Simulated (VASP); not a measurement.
The system is Mg2BeS3.

```
Mg Be S
1.0
     5.31390   -2.24560    0.00000
     5.31390    2.24560    0.00000
    -5.08479    0.00000    5.33921
Mg Be S
2 1 3
Direct
  0.54192 0.54192 0.79209
  0.45683 0.45683 0.20800
  0.16689 0.16689 0.60598
  0.83998 0.83998 0.39711
  0.83476 0.83476 0.77885
  0.15963 0.15963 0.21798
```

- Program: VASP 6.6.1
- Task: relaxation of cell and atoms
- Functional: PBEsol
- Potentials or basis: VASP PAW PBE potentials, release 64 (Mg, Be, S)
- Cutoff: 600 eV
- k mesh: 6 × 6 × 4
- Occupations: fermi-dirac, width 0.03 eV
- Spin: no spin polarisation

At the start: pressure -9.8 GPa; volume 21.24 Å³/atom.

**Question.** How do energy, volume and symmetry change on relaxing?

**Answer.** Over 41 steps the energy falls by 1291.0 meV/atom and the volume is 18.94 Å³/atom (-10.8 %); space group Cm (No. 8, to 0.1 Å) before and after.

Step by step:
```csv
step,energy change (eV),largest force (eV/Å),pressure (GPa),volume (Å³)
1,0.0000,3.2873,-9.80,127.42
3,-2.8953,3.4054,11.70,85.82
5,-3.6115,2.3816,19.14,83.26
7,-5.8101,2.6800,1.53,103.68
9,-6.3955,1.5290,-2.04,108.10
11,-7.0630,1.1407,-1.41,106.79
13,-7.3267,0.8247,0.96,103.20
15,-7.4196,0.6922,-0.18,104.61
17,-7.5283,0.4658,-1.02,106.67
19,-7.6395,0.4713,0.83,105.65
21,-7.6897,0.2702,0.86,106.56
23,-7.7046,0.2289,-0.62,108.95
25,-7.7178,0.0862,0.22,108.67
27,-7.7314,0.1541,0.61,110.37
29,-7.7383,0.1385,-0.28,112.91
31,-7.7420,0.0843,0.09,112.84
33,-7.7439,0.1225,0.00,113.21
35,-7.7454,0.0729,-0.01,113.59
37,-7.7460,0.0204,0.05,113.54
39,-7.7460,0.0102,-0.04,113.69
41,-7.7461,0.0044,0.01,113.63
```

Final structure:
```cif
data_structure
_symmetry_space_group_name_H-M 'P 1'
_symmetry_Int_Tables_number 1
_cell_length_a 6.8381
_cell_length_b 6.8381
_cell_length_c 6.2092
_cell_angle_alpha 125.235
_cell_angle_beta 125.235
_cell_angle_gamma 29.174
_cell_volume 113.63
loop_
_atom_site_label
_atom_site_type_symbol
_atom_site_fract_x
_atom_site_fract_y
_atom_site_fract_z
_atom_site_occupancy
Mg1 Mg 0.58794 0.58794 0.86198 1
Mg2 Mg 0.43549 0.43549 0.14161 1
Be1 Be 0.15242 0.15242 0.55454 1
S1 S 0.97527 0.97527 0.49172 1
S2 S 0.75485 0.75485 0.79064 1
S3 S 0.09403 0.09403 0.15951 1
```

Caveat: a cell axis changed by over 15 % at a fixed basis, so the end point is rough; the PAW data sets were made with another functional, which shifts forces and pressure a little.

Cost: the PBEsol cell relaxation behind this (6 atoms in its input) took 98 min on one MPI rank of virtual AMD Turin. Command: `mpirun -np 1 vasp_std > vasp.out`. The host was shared, so the time is rough.
